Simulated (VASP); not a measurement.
Wanted: the native input for a VASP 6.6.1 run.

* Task: single point
* Functional: PBE
* Potentials or basis: VASP PAW PBE potentials, release 64 (Hf_pv, C)
* Cutoff: 600 eV
* k mesh: 11 × 11 × 11
* Occupations: methfessel-paxton, width 0.2605 eV
* Spin: no spin polarisation
* Dipole correction: no
* Further INCAR settings: ALGO = Normal; EDIFF = 1e-06; NBANDS = 19

The structure of Hf2C lies in POSCAR:

```
Hf2C
1.0
    0.0000000000      2.7303190000      2.7303190000
    2.7303190000      0.0000000000      2.7303190000
    2.7303190000      2.7303190000      0.0000000000
Hf C
2 1
Direct
    0.2500000000      0.2500000000      0.2500000000
    0.7500000000      0.7500000000      0.7500000000
    0.0000000000      0.0000000000      0.0000000000
```

The input as run:

INCAR

```
SYSTEM = Hf2C
PREC     = Accurate       ! precision mode
ENCUT    = 600            ! plane-wave cutoff, eV
EDIFF    = 1E-6           ! SCF threshold, eV
ISMEAR   = 1              ! smearing method
SIGMA    = 0.2605         ! smearing width, eV
LREAL    = .FALSE.        ! projectors in reciprocal space
LASPH    = .TRUE.         ! aspherical terms in the spheres
NELM     = 120            ! most SCF steps
ALGO     = Normal         ! electronic algorithm
ISIF     = 2              ! what is computed and relaxed
LWAVE    = .FALSE.        ! write WAVECAR
LCHARG   = .TRUE.         ! write CHGCAR
GGA      = PE             ! functional
LELF     = .TRUE.         ! ELF
LVHAR    = .TRUE.       
NBANDS   = 19             ! bands
GGA_COMPAT= .FALSE.
```

KPOINTS

```
regular mesh
0
G
  11 11 11
  0 0 0
```

Potentials or basis: VASP PAW PBE potentials, release 64 (Hf_pv, C).

Command:

```console
$ cat potpaw_PBE.64/Hf_pv/POTCAR potpaw_PBE.64/C/POTCAR > POTCAR
$ mpirun -np 1 vasp_std > vasp.out
```

Results of the run:

The pressure is 27.3 GPa and the band gap on the k mesh is zero (bands 12 and 13 overlap by 1.56 eV).

Caveat: the cell stands under pressure; spin-orbit coupling is left out, which moves the levels of the heavy elements.

Wall time 32 s on 1 thread of Intel Xeon 8481C, on a shared host, peak memory 0.2 GiB.
